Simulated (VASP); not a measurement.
Input of a VASP 6.6.1 run:

Contents of INCAR:

```
SYSTEM = Ta2N
  PREC = Accurate
  ENCUT = 520
  EDIFF = 1E-7
  ISMEAR = 0
  SIGMA = 0.15
  LREAL = .False.
  LASPH = .True.
  NELM = 100
  ALGO = Normal
  ISIF = 2
  LWAVE = .False.
  LCHARG = .False.
  GGA = PS
  NBANDS = 20
```

File KPOINTS:

```
Automatic mesh
0
Gamma
  18 18 10
  0 0 0
```

Contents of POSCAR:

```
Ta2N
1.0
    3.1702978822      0.0000000000      0.0000000000
   -1.5851489411      2.7455585036      0.0000000000
    0.0000000000      0.0000000000      4.8207549597
Ta N
2 1
Direct
    0.6666666667      0.3333333333      0.7463700642
    0.3333333333      0.6666666667      0.2536299358
    0.0000000000      0.0000000000      0.0000000000
```

Potentials or basis: VASP PAW PBE potentials, release 64 (Ta_pv, N).

Run with:

```sh
$ cat potpaw_PBE.64/Ta_pv/POTCAR potpaw_PBE.64/N/POTCAR > POTCAR
$ mpirun -np 1 vasp_std > vasp.out
```

(1) Estimate the band gap on the k mesh.

(2) What does it give for the pressure?

(3) Predict the largest force.

Answers

(1) zero (an odd number of electrons rules out a gap without spin polarisation).

(2) -14.9 GPa.

(3) 0.481 eV/Å.

Caveat: the stress differs along the axes, from -17 to -11 GPa; the PAW data sets were made with another functional, which shifts forces and pressure a little; spin-orbit coupling is left out, which moves the levels of the heavy elements.

Run time: the PBEsol single point behind this (3 atoms in its input) took 77 s of wall time on one MPI rank of Intel Xeon 6975P-C (Granite Rapids). The host was shared with other jobs.
